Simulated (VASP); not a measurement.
# C (R-3m) in VASP: single point with PBE+D3(BJ)

Aim: the single point of C with PBE+D3(BJ).

Everything below comes from runs of VASP 6.6.1. Logs are shortened: lines on timing, memory, paths and dates and some standing lists are left out, and cuts for length are marked.

## Step 1: The cell of the first run

The structure is trigonal, space group R-3m (No. 166). Conventional cell: a = 2.465 Å, b = 2.465 Å, c = 20.807 Å, α = 90.00°, β = 90.00°, γ = 120.00°. C (site symmetry 3m) has 3 C at 1.42 Å within 1.9 Å. Within 1.9 Å of C (site symmetry 3m) lie 3 C at 1.42 Å.

## Step 2: Single point, PBE+D3(BJ)

INCAR reads:

```
PREC = Accurate
ENCUT = 520
EDIFF = 1E-6
ISMEAR = 0
SIGMA = 0.01
LREAL = False
LASPH = True
NELM = 60
ALGO = Normal
ISIF = 2
LWAVE = False
LCHARG = True
GGA = PE
IVDW = 12
LELF = True
LVHAR = True
NBANDS = 16
```

KPOINTS reads:

```
Automatic mesh
0
Gamma
  18 18 18
```

POSCAR reads:

```
C
1.0
    1.2324052249      0.7115294884      6.9355368529
   -1.2324052249      0.7115294884      6.9355368529
    0.0000000000     -1.4230589767      6.9355368529
C
4
Direct
    0.9189149325      0.9189149325      0.9189149325
    0.2522288799      0.2522288799      0.2522288799
    0.7477711201      0.7477711201      0.7477711201
    0.0810850675      0.0810850675      0.0810850675
```

Potentials or basis: VASP PAW PBE potentials, release 64 (C).

Launch:

```bash
cat potpaw_PBE.64/C/POTCAR > POTCAR
mpirun -np 1 vasp_std > vasp.out
```

OUTCAR:

```text
PREC = Accurate
   ENCUT = 520
   EDIFF = 1E-6
   ISMEAR = 0
   LREAL = False
   LASPH = True
   NELM = 60
   ISIF = 2
   GGA = PE
   IVDW = 12
 IVDW          = 12

 ion  position               nearest neighbor table
   1  0.919  0.919  0.919-   2 1.42   2 1.42   2 1.42
   2  0.252  0.252  0.252-   1 1.42   1 1.42   1 1.42
   3  0.748  0.748  0.748-   4 1.42   4 1.42   4 1.42
   4  0.081  0.081  0.081-   3 1.42   3 1.42   3 1.42

  LATTYP: Found a trigonal (rhomboedric) cell.
 ALAT       =     7.0800260091
 COS(alpha) =     0.9394007358

  Lattice vectors:

 A1 = (   1.2324052249,   0.7115294884,   6.9355368529)
 A2 = (  -1.2324052249,   0.7115294884,   6.9355368529)
 A3 = (   0.0000000000,  -1.4230589767,   6.9355368529)

Analysis of symmetry for initial positions (statically):
=====================================================================
 Subroutine PRICEL returns:
 Original cell was already a primitive cell.

 Routine SETGRP: Setting up the symmetry group for a
 trigonal (rhombohedral) supercell.

 Subroutine GETGRP returns: Found 12 space group operations
 (whereof 12 operations were pure point group operations)
 out of a pool of 12 trial point group operations.

The static configuration has the point symmetry D_3d.

Analysis of symmetry for dynamics (positions and initial velocities):
=====================================================================
 Subroutine PRICEL returns:
 Original cell was already a primitive cell.

 Routine SETGRP: Setting up the symmetry group for a
 trigonal (rhombohedral) supercell.

 Subroutine GETGRP returns: Found 12 space group operations
 (whereof 12 operations were pure point group operations)
 out of a pool of 12 trial point group operations.

The dynamic configuration has the point symmetry D_3d.

 Subroutine INISYM returns: Found 12 space group operations
 (whereof 12 operations are pure point group operations),
 and found     1 'primitive' translations

----------------------------------------------------------------------------------------

                                     Primitive cell

  volume of cell :      36.4903

  direct lattice vectors                    reciprocal lattice vectors
     1.232405225  0.711529488  6.935536853     0.405710711  0.234237188  0.048061648
    -1.232405225  0.711529488  6.935536853    -0.405710711  0.234237188  0.048061648
     0.000000000 -1.423058977  6.935536853     0.000000000 -0.468474376  0.048061648

  length of vectors
     7.080026009  7.080026009  7.080026009     0.470933290  0.470933290  0.470933290

  position of ions in fractional coordinates (direct lattice)
     0.918914933  0.918914933  0.918914933
     0.252228880  0.252228880  0.252228880
     0.747771120  0.747771120  0.747771120
     0.081085067  0.081085067  0.081085067

  ion indices of the primitive-cell ions
   primitive index   ion index
                 1           1
                 2           2
                 3           3
                 4           4

----------------------------------------------------------------------------------------

 KPOINTS: Automatic mesh

Automatic generation of k-mesh.
 Grid dimensions read from file:
 generate k-points for:   18   18   18

 Generating k-lattice:

  Cartesian coordinates                     Fractional coordinates (reciprocal lattice)
     0.022539484  0.013013177  0.002670092     0.055555556 -0.000000000  0.000000000
    -0.022539484  0.013013177  0.002670092    -0.000000000  0.055555556  0.000000000
     0.000000000 -0.026026354  0.002670092     0.000000000  0.000000000  0.055555556

  Length of vectors
     0.026162961  0.026162961  0.026162961

  Shift w.r.t. Gamma in fractional coordinates (k-lattice)
     0.000000000  0.000000000  0.000000000

 Subroutine IBZKPT returns following result:
 ===========================================

 Found    580 irreducible k-points:

 Following reciprocal coordinates:
            Coordinates               Weight
  0.000000  0.000000  0.000000      1.000000
  0.055556 -0.000000  0.000000      6.000000
  0.111111 -0.000000  0.000000      6.000000
  0.166667  0.000000  0.000000      6.000000
  0.222222 -0.000000  0.000000      6.000000
  0.277778  0.000000  0.000000      6.000000
[... 16 lines left out ...]
 -0.277778  0.055556  0.000000     12.000000
 -0.222222  0.055556 -0.000000     12.000000
 [... further k-points ...]
   k-points           NKPTS =    580   k-points in BZ     NKDIM =    580   number of bands    NBANDS=     16
   number of dos      NEDOS =    301   number of ions     NIONS =      4
   total plane-waves  NPLWV = 157464
   dimension x,y,z NGX =    54 NGY =   54 NGZ =   54
   dimension x,y,z NGXF=   108 NGYF=  108 NGZF=  108
   ions per type =               4
   NGX,Y,Z   is equivalent  to a cutoff of  12.68, 12.68, 12.68 a.u.
   NGXF,Y,Z  is equivalent  to a cutoff of  25.36, 25.36, 25.36 a.u.
 SYSTEM =  unknown system
   PREC   = accura    normal or accurate (medium, high low for compatibility)
   ISTART =      0    job   : 0-new  1-cont  2-samecut
   ICHARG =      2    charge: 1-file 2-atom 10-const
   ISPIN  =      1    spin polarized calculation?
   LNONCOLLINEAR =      F non collinear calculations
   LSORBIT =      F    spin-orbit coupling
   LASPH  =      T    aspherical Exc in radial PAW
   ENCUT  =  520.0 eV  38.22 Ry    6.18 a.u.  13.16 13.16 13.16*2*pi/ulx,y,z
   NELM   =     60;   NELMIN=  2; NELMDL= -5     # of ELM steps
   EDIFF  = 0.1E-05   stopping-criterion for ELM
   LREAL  =      F    real-space projection
   EDIFFG = 0.1E-04   stopping-criterion for IOM
   NSW    =      0    number of steps for IOM
   IBRION =     -1    ionic relax: 0-MD 1-quasi-New 2-CG
   NFREE  =      0    steps in history (QN), initial steepest desc. (CG)
   ISIF   =      2    stress and relaxation
   ISYM   =      2    0-nonsym 1-usesym 2-fastsym
   POTIM  = 0.5000    time-step for ionic-motion
   TEBEG  =    0.0;   TEEND  =   0.0 temperature during run
   PSTRESS=    0.0 pullay stress
   NELECT =      16.0000    total number of electrons
   NUPDOWN=      -1.0000    fix difference up-down
   EMIN   =  10.00;   EMAX   =-10.00  energy-range for DOS
   EFERMI =   0.00;   METHOD = LEGACY
   ISMEAR =     0;   SIGMA  =   0.01  broadening in eV -4-tet -1-fermi 0-gaus
   EFERMI_NEDOS =   21; number of points for ismear=-14 and -15
   IALGO  =     38    algorithm
   IMIX   =      4    mixing-type and parameters
     AMIX     =   0.40;   BMIX     =  1.00
     AMIX_MAG =   1.60;   BMIX_MAG =  1.00
  volume/ion in A,a.u.               =       9.12        61.56
  Fermi-wavevector in a.u.,A,eV,Ry     =   1.243719  2.350288 21.045991  1.546837
  Thomas-Fermi vector in A             =   2.378017
   LORBIT       =      0    0 simple, 1 ext, 2 COOP (PROOUT), +10 PAW based schemes
   GGA     = PE    functional components
   LHFCALC =     F    Hartree Fock is set to
   AEXX    =    0.0000 exact exchange contribution
   IVDW    =    12    specifies the selected vdW correction
   LEPSILON=     F    determine dielectric tensor
   LRPA    =     F    only Hartree local field effects (RPA)
 non-spin polarized calculation
 Gauss-broadening in eV      SIGMA  =   0.01
  energy-cutoff  :      520.00
  volume of cell :       36.49
 maximum number of plane-waves:      1006
 NGX is ok and might be reduce to    54

 number of electron      16.0000000 magnetization

 Free energy of the ion-electron system (eV)
  ---------------------------------------------------
  ext. energy  EPLUGINS =         0.00000000
  ---------------------------------------------------
  free energy    TOTEN  =       -36.85177238 eV

  energy without entropy =      -36.85177238  energy(sigma->0) =      -36.85177238

 E-fermi :   4.3827     XC(G=0): -10.0871

 val. band max:        4.2770848781   @ k =  -0.3333   0.3333   0.0000
 cond. band min:       4.5202298161   @ k =  -0.3333   0.3333   0.0000
 fundamental gap:      0.2431449379
 Fermi energy:         4.3827427082

 k-point     1 :       0.0000    0.0000    0.0000
  band No.  band energies     occupation
      1     -15.2279      2.00000
      2     -14.9908      2.00000
      3      -3.9931      2.00000
      4      -2.3169      2.00000
      5       1.3850      2.00000
      6       1.3850      2.00000
[... 8 lines left out ...]
     15      15.8376      0.00000
     16      15.8661      0.00000

 k-point     2 :       0.0556   -0.0000    0.0000
  band No.  band energies     occupation
      1     -15.1541      2.00000
      2     -14.9185      2.00000
      3      -3.9027      2.00000
      4      -2.2343      2.00000
      5       1.0832      2.00000
      6       1.0917      2.00000
[... 8 lines left out ...]
     15      15.5803      0.00000
     16      15.6174      0.00000

 k-point     3 :       0.1111   -0.0000    0.0000
  band No.  band energies     occupation
      1     -14.9332      2.00000
      2     -14.7020      2.00000
      3      -3.6325      2.00000
      4      -1.9875      2.00000
      5       0.2595      2.00000
      6       0.2785      2.00000
[... 8 lines left out ...]
     15      14.8493      0.00000
     16      14.9178      0.00000

 k-point     4 :       0.1667    0.0000    0.0000
  band No.  band energies     occupation
      1     -14.5663      2.00000
      2     -14.3423      2.00000
      3      -3.1854      2.00000
      4      -1.5800      2.00000
      5      -0.9222      2.00000
      6      -0.8903      2.00000
[... 8 lines left out ...]
     15      15.2750      0.00000
     16      15.2913      0.00000
[... 324 lines left out ...]
 k-point    22 :      -0.3333    0.0556   -0.0000
  band No.  band energies     occupation
      1     -12.1246      2.00000
      2     -11.9395      2.00000
      3      -5.9439      2.00000
      4      -5.8618      2.00000
      5      -1.7962      2.00000
      6      -1.7815      2.00000
[... 8 lines left out ...]
     15      19.0146      0.00000
     16      20.4510      0.00000

 k-point    23 :      -0.2778    0.0556    0.0000
  band No.  band energies     occupation
      1     -12.9753      2.00000
      2     -12.7758      2.00000
      3      -4.4965      2.00000
      4      -4.4314      2.00000
      5      -1.3812      2.00000
      6      -1.3661      2.00000
[... 8 lines left out ...]
     15      18.6680      0.00000
     16      19.0221      0.00000

 k-point    24 :      -0.2222    0.0556   -0.0000
  band No.  band energies     occupation
      1     -13.6946      2.00000
      2     -13.4829      2.00000
      3      -3.0376      2.00000
      4      -2.9894      2.00000
      5      -2.1441      2.00000
      6      -0.8560      2.00000
[... 8 lines left out ...]
     15      17.2680      0.00000
     16      17.3657      0.00000

 [... further k-points ...]

------------------------ aborting loop because EDIFF is reached ----------------------------------------

 Edisp (eV)   -0.60140

 E8    (eV) :    -0.1697

  FORCE on cell =-STRESS in cart. coord.  units (eV):
  Direction    XX          YY          ZZ          XY          YZ          ZX
  --------------------------------------------------------------------------------------
  -------------------------------------------------------------------------------------
  Total       0.16109     0.16109    -0.02683     0.00000    -0.00000    -0.00000
  in kB       7.07288     7.07288    -1.17809     0.00000    -0.00000    -0.00000
  external pressure =        4.32 kB  Pullay stress =        0.00 kB

 VOLUME and BASIS-vectors are now :
 -----------------------------------------------------------------------------
  energy-cutoff  :      520.00
  volume of cell :       36.49
      direct lattice vectors                 reciprocal lattice vectors
     1.232405225  0.711529488  6.935536853     0.405710711  0.234237188  0.048061648
    -1.232405225  0.711529488  6.935536853    -0.405710711  0.234237188  0.048061648
     0.000000000 -1.423058977  6.935536853     0.000000000 -0.468474376  0.048061648

 POSITION                                       TOTAL-FORCE (eV/Angst)
 -----------------------------------------------------------------------------------
      0.00000      0.00000     19.11951         0.000000     -0.000000     -0.001307
      0.00000      0.00000      5.24803         0.000000     -0.000000     -0.001495
      0.00000      0.00000     15.55858         0.000000      0.000000      0.001495
      0.00000      0.00000      1.68711         0.000000      0.000000      0.001307
 -----------------------------------------------------------------------------------
    total drift:                               -0.000000     -0.000000      0.000000

  FREE ENERGIE OF THE ION-ELECTRON SYSTEM (eV)
  ---------------------------------------------------
  free  energy   TOTEN  =       -37.4531769621 eV

  energy  without entropy=      -37.4531769621  energy(sigma->0) =      -37.45317696
```

Run time: 73 min. Hardware: 1 thread of AMD EPYC 7R43 (Zen 3), shared host; peak memory 0.5 GiB.

What came out:

* Free energy: -37.4532 eV
* Pressure: 0.4 GPa
* Dispersion energy per atom: -0.150 eV

Stress tensor (GPa, compression positive):
```
 0.71  0.00  0.00
 0.00  0.71  0.00
 0.00  0.00 -0.12
```
